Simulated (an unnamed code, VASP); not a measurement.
# Two plane-wave programs on Bi

```
Bi
1.0
     0.00000    2.42023    2.42023
     2.42023    0.00000    2.42023
     2.42023    2.42023    0.00000
Bi
1
Direct
  0.00000 0.00000 0.00000
```

Alike in both runs: task single point; functional LDA; k mesh 13 × 13 × 13; occupations fermi-dirac, width 0.1 eV; no spin polarisation.

|  | VASP | unnamed code |
| --- | --- | --- |
| version | VASP 6.6.1 | unnamed code |
| potentials or method | VASP PAW LDA potentials, release 64 (Bi_d), cutoff 520 eV | plane waves (420 eV) with PAW, scalar-relativistic |
| valence electrons in the cell | 15 | 15 |

```csv
,VASP,unnamed code,unnamed code less VASP
pressure (GPa),3.0,2.8,-0.10
```

LDA's correlation is that of Perdew and Zunger in VASP and of Perdew and Wang (1992) in the unnamed code.

Neither program's run includes spin-orbit coupling.

Time and hardware:

- unnamed code: 0.83 s of wall time on 2 threads of an AMD EPYC 9R45 (Zen 5).

Each run was timed once on a shared host, so it is rough. A run may also have computed things that aren't shown. The unnamed code was a development build.
